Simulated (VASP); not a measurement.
BaS:

```xyz
2
Lattice="0.0000 3.5194 3.5194 3.5194 0.0000 3.5194 3.5194 3.5194 0.0000" Properties=species:S:1:pos:R:3 pbc="T T T"
Ba    0.0000    0.0000    0.0000
S     1.7597    1.7597    1.7597
```

Program: VASP 6.6.1. Alike in all runs: no spin polarisation; cell as given; cutoff (eV) 520.

Task: Order these runs on this cell by their band gap on the k mesh, lowest first.
A. level r2SCAN; potentials or basis VASP PAW PBE potentials, release 64 (Ba_sv, S); k mesh 6 × 6 × 6; smearing fermi-dirac 0.02 eV
B. level PBE0; potentials or basis VASP PAW PBE potentials, release 64 (Ba_sv, S); k mesh 4 × 4 × 4; smearing gaussian 0.01 eV; grid for exact exchange (PRECFOCK) Normal; share of exact exchange 0.25
C. level LDA; potentials or basis VASP PAW LDA potentials, release 64 (Ba_sv, S); k mesh 6 × 6 × 6; smearing gaussian 0.01 eV
D. level PBE; potentials or basis VASP PAW PBE potentials, release 64 (Ba_sv, S); k mesh 6 × 6 × 6; smearing gaussian 0.01 eV

Result: C (2.45 eV), D (2.76 eV), A (3.08 eV), B (4.36 eV).

Caveats: the structure was generated, so it needn't be the stable form of BaS; spin-orbit coupling is left out, which moves the levels of the heavy elements.

A k mesh can miss the band edges.

Run times: 4 timed runs behind this (inputs of 2 atoms) needed 19 s to 5.8 min of wall time each, on one MPI rank of AMD EPYC 9R45 (Zen 5). Among them: LDA single point, 19 s; r2SCAN single point, 97 s; PBE0 single point, 4.7 min. The times give a sense of scale, and aren't a controlled comparison. The hosts were shared with other jobs, which can slow a run.
